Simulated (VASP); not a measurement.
# CO in VASP: single point with r2SCAN

Aim: the single point of CO with r2SCAN.

All numbers are computed with VASP 6.6.1; they aren't measurements. Logs are shortened: lines on timing, memory, paths and dates and some standing lists are left out, and cuts for length are marked.

### 1 The cell of the first run

The cell holds a disordered packing, 24 atoms: a = 9.148 Å, b = 9.148 Å, c = 9.148 Å, α = 90.00°, β = 90.00°, γ = 90.00°.

### 2 Single point, r2SCAN

POSCAR reads:

```
CO
1.0
    9.1481650000      0.0000000000      0.0000000000
    0.0000000000      9.1481650000      0.0000000000
    0.0000000000      0.0000000000      9.1481650000
O C
12 12
Direct
    0.7716082952      0.0759605888      0.3793329045
    0.8432620094      0.9214416224      0.7131594150
    0.4828509324      0.7154768197      1.0365794670
    0.9646852675      0.5759625018      0.1650276312
    0.5601669843      0.5068120219      0.4744011504
    0.2154202509      0.2659659068      0.9974896605
    0.2216838022      0.2836962385      0.3980361089
    0.1727887505      1.0349616562      0.1690284336
    0.7686896771      0.4075680751      0.6905537887
    0.3622037862      0.1126236792      0.8041831340
    0.2894678878      0.7844414700      0.5074023042
    0.6740368150      0.2076700628      0.9988341924
    0.7404763688      0.1766474479      0.3108929496
    0.8146005237      0.8192134707      0.6522182317
    0.3955656681      0.7972527824      1.0345134789
    0.9117566200      0.6383028728      0.0685820599
    0.4672193822      0.4233307991      0.4674052119
    0.1375685725      0.2888666744      0.9087068281
    0.1271293205      0.3336297498      0.3359471544
    0.1805935945      0.9126201812      0.1812494637
    0.7848021980      0.3814972730      0.5738418579
    0.4475760986      0.1530798800      0.7299933921
    0.1907486365      0.7598463736      0.4374647812
    0.7424549076      0.1079560764      0.9664451833
```

INCAR.step1 reads:

```
SYSTEM = CO
PREC     = Accurate       ! precision mode
ENCUT    = 1100           ! plane-wave cutoff, eV
ISMEAR   = -1             ! smearing method
SIGMA    = 0.05           ! smearing width, eV
LREAL    = Auto         
LASPH    = .TRUE.         ! aspherical terms in the spheres
NELM     = 120            ! most SCF steps
NBANDS   = 78             ! bands
GGA      = PE             ! functional
ALGO     = Normal         ! electronic algorithm
EDIFF    = 1E-5           ! SCF threshold, eV
LWAVE    = .TRUE.         ! write WAVECAR
LCHARG   = .FALSE.        ! write CHGCAR
GGA_COMPAT= .FALSE.
```

INCAR.step2 reads:

```
SYSTEM = CO
PREC     = Accurate       ! precision mode
ENCUT    = 1100           ! plane-wave cutoff, eV
EDIFF    = 1E-6           ! SCF threshold, eV
ISMEAR   = -1             ! smearing method
SIGMA    = 0.05           ! smearing width, eV
LREAL    = Auto         
LASPH    = .TRUE.         ! aspherical terms in the spheres
NELM     = 120            ! most SCF steps
ALGO     = Normal         ! electronic algorithm
ISIF     = 2              ! what is computed and relaxed
LWAVE    = .FALSE.        ! write WAVECAR
LCHARG   = .FALSE.        ! write CHGCAR
METAGGA  = R2SCAN         ! meta-GGA
LMIXTAU  = .TRUE.       
NBANDS   = 78             ! bands
ISTART   = 1            
GGA_COMPAT= .FALSE.
```

KPOINTS reads:

```
Automatic mesh
0
G
  1 1 1
  0 0 0
```

Potentials or basis: VASP PAW PBE potentials, release 64 (O_h, C_h).

Launch:

```sh
$ cat potpaw_PBE.64/O_h/POTCAR potpaw_PBE.64/C_h/POTCAR > POTCAR
$ cp INCAR.step1 INCAR
$ mpirun -np 1 vasp_gam > vasp.out
$ cp INCAR.step2 INCAR
$ mpirun -np 1 vasp_gam > vasp.out
```

OUTCAR:

```text
SYSTEM = CO
   PREC = Accurate
   ENCUT = 1100
   EDIFF = 1E-6
   ISMEAR = -1
   LREAL = Auto
   LASPH = .TRUE.
   NELM = 120
   ISIF = 2
   METAGGA = R2SCAN
   ISTART = 1

 ion  position               nearest neighbor table
   1  0.772  0.076  0.379-  13 1.15
   2  0.843  0.921  0.713-  14 1.12
   3  0.483  0.715  0.037-  15 1.09
   4  0.965  0.576  0.165-  16 1.16
   5  0.560  0.507  0.474-  17 1.14
   6  0.215  0.266  0.997-  18 1.10
[... 16 lines left out ...]
  23  0.191  0.760  0.437-  11 1.13
  24  0.742  0.108  0.966-  12 1.15

  LATTYP: Found a simple cubic cell.
 ALAT       =     9.1481650000

  Lattice vectors:

 A1 = (   9.1481650000,   0.0000000000,   0.0000000000)
 A2 = (   0.0000000000,   9.1481650000,   0.0000000000)
 A3 = (   0.0000000000,   0.0000000000,   9.1481650000)

Analysis of symmetry for initial positions (statically):
=====================================================================
 Subroutine PRICEL returns:
 Original cell was already a primitive cell.

 Routine SETGRP: Setting up the symmetry group for a
 simple cubic supercell.

 Subroutine GETGRP returns: Found  1 space group operations
 (whereof  1 operations were pure point group operations)
 out of a pool of 48 trial point group operations.

The static configuration has the point symmetry C_1 .

Analysis of symmetry for dynamics (positions and initial velocities):
=====================================================================
 Subroutine PRICEL returns:
 Original cell was already a primitive cell.

 Routine SETGRP: Setting up the symmetry group for a
 simple cubic supercell.

 Subroutine GETGRP returns: Found  1 space group operations
 (whereof  1 operations were pure point group operations)
 out of a pool of 48 trial point group operations.

The dynamic configuration has the point symmetry C_1 .

 Subroutine INISYM returns: Found  1 space group operations
 (whereof  1 operations are pure point group operations),
 and found     1 'primitive' translations

----------------------------------------------------------------------------------------

                                     Primitive cell

  volume of cell :     765.6001

  direct lattice vectors                    reciprocal lattice vectors
     9.148165000  0.000000000  0.000000000     0.109311540  0.000000000  0.000000000
     0.000000000  9.148165000  0.000000000     0.000000000  0.109311540  0.000000000
     0.000000000  0.000000000  9.148165000     0.000000000  0.000000000  0.109311540

  length of vectors
     9.148165000  9.148165000  9.148165000     0.109311540  0.109311540  0.109311540

  position of ions in fractional coordinates (direct lattice)
     0.771608295  0.075960589  0.379332905
     0.843262009  0.921441622  0.713159415
     0.482850932  0.715476820  0.036579467
     0.964685268  0.575962502  0.165027631
     0.560166984  0.506812022  0.474401150
     0.215420251  0.265965907  0.997489661
[... 16 lines left out ...]
     0.190748636  0.759846374  0.437464781
     0.742454908  0.107956076  0.966445183

  ion indices of the primitive-cell ions
   primitive index   ion index
                 1           1
                 2           2
                 3           3
                 4           4
                 5           5
                 6           6
[... 16 lines left out ...]
                23          23
                24          24

----------------------------------------------------------------------------------------

 KPOINTS: Automatic mesh

Automatic generation of k-mesh.
 Grid dimensions read from file:
 generate k-points for:    1    1    1

 Generating k-lattice:

  Cartesian coordinates                     Fractional coordinates (reciprocal lattice)
     0.109311540  0.000000000  0.000000000     1.000000000  0.000000000  0.000000000
     0.000000000  0.109311540  0.000000000     0.000000000  1.000000000  0.000000000
     0.000000000  0.000000000  0.109311540     0.000000000  0.000000000  1.000000000

  Length of vectors
     0.109311540  0.109311540  0.109311540

  Shift w.r.t. Gamma in fractional coordinates (k-lattice)
     0.000000000  0.000000000  0.000000000

 Subroutine IBZKPT returns following result:
 ===========================================

 Found      1 irreducible k-points:

 Following reciprocal coordinates:
            Coordinates               Weight
  0.000000  0.000000  0.000000      1.000000
   k-points           NKPTS =      1   k-points in BZ     NKDIM =      1   number of bands    NBANDS=     78
   number of dos      NEDOS =    301   number of ions     NIONS =     24
   total plane-waves  NPLWV = ******
   dimension x,y,z NGX =   100 NGY =  100 NGZ =  100
   dimension x,y,z NGXF=   200 NGYF=  200 NGZF=  200
   ions per type =              12  12
   NGX,Y,Z   is equivalent  to a cutoff of  18.17, 18.17, 18.17 a.u.
   NGXF,Y,Z  is equivalent  to a cutoff of  36.35, 36.35, 36.35 a.u.
 SYSTEM =  CO
   PREC   = accura    normal or accurate (medium, high low for compatibility)
   ISTART =      1    job   : 0-new  1-cont  2-samecut
   ICHARG =      0    charge: 1-file 2-atom 10-const
   ISPIN  =      1    spin polarized calculation?
   LNONCOLLINEAR =      F non collinear calculations
   LSORBIT =      F    spin-orbit coupling
   LASPH  =      T    aspherical Exc in radial PAW
   ENCUT  = 1100.0 eV  80.85 Ry    8.99 a.u.  24.74 24.74 24.74*2*pi/ulx,y,z
   NELM   =    120;   NELMIN=  2; NELMDL=  0     # of ELM steps
   EDIFF  = 0.1E-05   stopping-criterion for ELM
   LREAL  =      T    real-space projection
   EDIFFG = 0.1E-04   stopping-criterion for IOM
   NSW    =      0    number of steps for IOM
   IBRION =     -1    ionic relax: 0-MD 1-quasi-New 2-CG
   NFREE  =      0    steps in history (QN), initial steepest desc. (CG)
   ISIF   =      2    stress and relaxation
   ISYM   =      2    0-nonsym 1-usesym 2-fastsym
   POTIM  = 0.5000    time-step for ionic-motion
   TEBEG  =    0.0;   TEEND  =   0.0 temperature during run
   PSTRESS=    0.0 pullay stress
   NELECT =     120.0000    total number of electrons
   NUPDOWN=      -1.0000    fix difference up-down
   EMIN   =  10.00;   EMAX   =-10.00  energy-range for DOS
   EFERMI =   0.00;   METHOD = LEGACY
   ISMEAR =    -1;   SIGMA  =   0.05  broadening in eV -4-tet -1-fermi 0-gaus
   EFERMI_NEDOS =   21; number of points for ismear=-14 and -15
   IALGO  =     38    algorithm
   IMIX   =      4    mixing-type and parameters
     AMIX     =   0.40;   BMIX     =  1.00
     AMIX_MAG =   1.60;   BMIX_MAG =  1.00
  volume/ion in A,a.u.               =      31.90       215.27
  Fermi-wavevector in a.u.,A,eV,Ry     =   0.882676  1.668016 10.600526  0.779117
  Thomas-Fermi vector in A             =   2.003339
   LORBIT       =      0    0 simple, 1 ext, 2 COOP (PROOUT), +10 PAW based schemes
   METAGGA = R2SCAN    functional components
   LHFCALC =     F    Hartree Fock is set to
   AEXX    =    0.0000 exact exchange contribution
   IVDW    =     0    specifies the selected vdW correction
   LEPSILON=     F    determine dielectric tensor
   LRPA    =     F    only Hartree local field effects (RPA)
 non-spin polarized calculation
  energy-cutoff  :     1100.00
  volume of cell :      765.60
 maximum number of plane-waves:     31731
 NGX is ok and might be reduce to    98

 number of electron     120.0000000 magnetization

 Free energy of the ion-electron system (eV)
  ---------------------------------------------------
  ext. energy  EPLUGINS =         0.00000000
  ---------------------------------------------------
  free energy    TOTEN  =      -199.00795811 eV

  energy without entropy =     -199.00795811  energy(sigma->0) =     -199.00795811

 E-fermi :  -4.4273     XC(G=0):  -5.0257

 val. band max:       -5.6539148905   @ k =   0.0000   0.0000   0.0000
 cond. band min:       0.2905896556   @ k =   0.0000   0.0000   0.0000
 fundamental gap:      5.9445045461
 Fermi energy:        -4.4272887075

 k-point     1 :       0.0000    0.0000    0.0000
  band No.  band energies     occupation
      1     -28.7970      2.00000
      2     -28.7515      2.00000
      3     -28.4777      2.00000
      4     -28.2426      2.00000
      5     -28.1536      2.00000
      6     -28.0928      2.00000
[... 64 lines left out ...]
     71       0.9732      0.00000
     72       1.0119      0.00000
 [bands above 72 left out]

------------------------ aborting loop because EDIFF is reached ----------------------------------------

  FORCE on cell =-STRESS in cart. coord.  units (eV):
  Direction    XX          YY          ZZ          XY          YZ          ZX
  --------------------------------------------------------------------------------------
  -------------------------------------------------------------------------------------
  Total        6.2012730      0.4697814      6.3645390     -1.0125941      1.9712023     -1.9628802
  in kB       12.9774530      0.9831153     13.3191211     -2.1190637      4.1251506     -4.1077350
  external PRESSURE =       9.0932298 kB  Pullay stress =       0.0000000 kB

 VOLUME and BASIS-vectors are now :
 -----------------------------------------------------------------------------
  energy-cutoff  :     1100.00
  volume of cell :      765.60
      direct lattice vectors                 reciprocal lattice vectors
     9.148165000  0.000000000  0.000000000     0.109311540  0.000000000  0.000000000
     0.000000000  9.148165000  0.000000000     0.000000000  0.109311540  0.000000000
     0.000000000  0.000000000  9.148165000     0.000000000  0.000000000  0.109311540

 POSITION                                       TOTAL-FORCE (eV/Angst)
 -----------------------------------------------------------------------------------
      7.05880      0.69490      3.47020        -0.584515      1.923922     -1.385475
      7.71430      8.42950      6.52410         0.231179      0.577410      0.248655
      4.41720      6.54530      0.33463         3.094586     -3.033586      0.201621
      8.82510      5.26900      1.50970        -1.490016      1.762773     -2.663004
      5.12450      4.63640      4.33990        -1.904653     -1.126179     -0.307818
      1.97070      2.43310      9.12520         2.017112     -0.271195      2.451746
[... 16 lines left out ...]
      1.74500      6.95120      4.00200         0.033518     -0.171837      0.457693
      6.79210      0.98760      8.84120        -1.218646      1.818695      0.678002
 -----------------------------------------------------------------------------------
    total drift:                                0.008995      0.004138     -0.019076

  FREE ENERGIE OF THE ION-ELECTRON SYSTEM (eV)
  ---------------------------------------------------
  free  energy   TOTEN  =      -199.0079581114 eV

  energy  without entropy=     -199.0079581113  energy(sigma->0) =     -199.00795811
```

Wall time 18 min (1 thread of Intel Xeon Platinum 8488C (Sapphire Rapids), shared host); peak memory 1.9 GiB.

What came out:

```
Free energy   : -199.0080 eV
Pressure      : 0.9 GPa
Largest force : 4.338 eV/Å
```

Forces in eV/Å, atoms in the order of the input:
```
O   -0.585  1.924 -1.385
O    0.231  0.577  0.249
O    3.095 -3.034  0.202
O   -1.490  1.763 -2.663
O   -1.905 -1.126 -0.308
O    2.017 -0.271  2.452
O   -0.901 -0.021 -0.380
O   -0.043  0.036  0.095
O   -0.380  0.647  2.907
O   -2.337 -1.464  1.981
O   -0.069  0.013 -0.160
O    1.174 -1.751 -0.766
C    0.606 -1.991  1.526
C   -0.191 -0.650 -0.356
C   -2.682  2.895 -0.527
C    1.431 -1.674  2.599
C    1.884  1.645  0.209
C   -2.277  0.736 -2.350
C    0.443 -0.319  0.340
C   -0.377  0.024  0.047
C    0.925 -0.800 -2.559
C    2.614  1.197 -2.287
C    0.034 -0.172  0.458
C   -1.219  1.819  0.678
```

Levels at points of the mesh, in eV from the Fermi level:
```tsv
k point	band 57	band 58	band 59	band 60	band 61	band 62	band 63	band 64
(0.00, 0.00, 0.00)	-2.06	-1.83	-1.70	-1.23	4.72	4.78	4.83	4.94
```

Caveat: the k points lie up to 0.69 Å⁻¹ apart; the atoms stand as in a frame of molecular dynamics; the PAW data sets were made with another functional, which shifts forces and pressure a little.
